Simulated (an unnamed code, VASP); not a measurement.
Ir12SO2 in VASP and in the unnamed code

File INCAR:

```
SYSTEM = Ir12SO2
  PREC = Accurate
  ENCUT = 520
  EDIFF = 1E-6
  ISMEAR = 0
  SIGMA = 0.1
  LREAL = Auto
  LASPH = .True.
  NELM = 100
  ALGO = Normal
  ISIF = 2
  LWAVE = .False.
  LCHARG = .False.
  LDIPOL = .True.
  IDIPOL = 3
  DIPOL = 0.5 0.5 0.446
  GGA = PE
  IVDW = 12
  NBANDS = 76
```

Contents of KPOINTS:

```
regular mesh
0
Gamma
  4 4 1
  0 0 0
```

POSCAR

```
Ir12SO2
1.0
    5.4313155572      0.0000000000      0.0000000000
   -2.7156577786      4.7036572485      0.0000000000
    0.0000000000      0.0000000000     24.7653505824
Ir O S
12 2 1
Direct
    0.3333333333      0.1666666667      0.3230319706
    0.3333333333      0.6666666667      0.3230319706
    0.8333333333      0.1666666667      0.3230319706
    0.8333333333      0.6666666667      0.3230319706
    0.6683020631      0.3342985591      0.4132140230
    0.6627977427      0.8315204394      0.4124580271
    0.1650517651      0.3315552160      0.4096514776
    0.1650957163      0.8336085039      0.4097764798
    0.0100680569      0.5050036298      0.5028292425
   -0.0011698495     -0.0004540821      0.4968035471
    0.5023928088      0.4996148598      0.4996645777
    0.5023894447      0.0028139234      0.4996370488
    0.4153194440      0.9363129653      0.5830241422
    0.4153858220      0.4795549421      0.5829873319
    0.2096199365      0.6049725422      0.5887375272
```

Input for the unnamed code:

```yaml
crystal:
  lattice:
    - [5.4313155572, 0.0, 0.0]
    - [-2.7156577786, 4.7036572485, 0.0]
    - [0.0, 0.0, 24.7653505824]
  atoms:
    - { symbol: Ir, position: [0.3333333333, 0.1666666667, 0.3230319706] }
    - { symbol: Ir, position: [0.3333333333, 0.6666666667, 0.3230319706] }
    - { symbol: Ir, position: [0.8333333333, 0.1666666667, 0.3230319706] }
    - { symbol: Ir, position: [0.8333333333, 0.6666666667, 0.3230319706] }
    - { symbol: Ir, position: [0.6683020631, 0.3342985591, 0.413214023] }
    - { symbol: Ir, position: [0.6627977427, 0.8315204394, 0.4124580271] }
    - { symbol: Ir, position: [0.1650517651, 0.331555216, 0.4096514776] }
    - { symbol: Ir, position: [0.1650957163, 0.8336085039, 0.4097764798] }
    - { symbol: Ir, position: [0.0100680569, 0.5050036298, 0.5028292425] }
    - { symbol: Ir, position: [-0.0011698495, -0.0004540821, 0.4968035471] }
    - { symbol: Ir, position: [0.5023928088, 0.4996148598, 0.4996645777] }
    - { symbol: Ir, position: [0.5023894447, 0.0028139234, 0.4996370488] }
    - { symbol: O, position: [0.415319444, 0.9363129653, 0.5830241422] }
    - { symbol: S, position: [0.2096199365, 0.6049725422, 0.5887375272] }
    - { symbol: O, position: [0.415385822, 0.4795549421, 0.5829873319] }
basis:
  ecutwfc: 420
kpoints:
  mp_grid: { grid: [4, 4, 1] }
hamiltonian:
  xc: pbe
  dispersion: d3bj
scf:
  occupations: { method: gaussian, width: 0.1 }
output:
  forces: true
  eigenvalues: true
  write_density: true
  volumetric_format: npy
efield:
  axis: 3
  dipole_correction: true
  ramp_width: 0.04
```

Alike in both runs: task single point; functional PBE; dispersion D3(BJ); k mesh 4 × 4 × 1; occupations gaussian, width 0.1 eV; no spin polarisation.

```csv
,VASP,unnamed code
version,VASP 6.6.1,unnamed code
potentials or method,"VASP PAW PBE potentials, release 64 (Ir, O, S)","scalar-relativistic, plane waves, PAW"
plane-wave cutoff (eV),520,420
valence electrons in the cell,126,222
```

The unnamed code gave:

* gap on the k mesh at the Fermi level (eV): none
* rms of the force components (eV/Å): 0.062

**Question.** What did VASP give for the same quantities?

**Answer.** gap on the k mesh at the Fermi level (eV): none; rms of the force components (eV/Å): 0.069.

A gap of «none» marks a metal or a gap that the smearing closes. VASP's potentials hold 126 valence electrons a cell and the unnamed code's 222, so a difference there can come from the potentials and not from the codes.

Spin-orbit coupling is off throughout.

Cost of the runs:

|  | VASP | unnamed code |
| --- | --- | --- |
| wall time | not given | 26 s |
| run on | 1 core | 4 threads |
| processor | Intel Xeon 8259CL | Arm Neoverse V1 |
| launch command | `mpirun -np 1 vasp_std > vasp.out` | `dft run input.yaml --threads 4 --pin off --max-ram 10240MiB --backend cpu --events-out ev --progress --plain --runs-dir out` |

Each run was timed once on a shared host, so it is rough. A run may also have computed things that aren't shown. The unnamed code was a development build. These times show the scale of the cost.
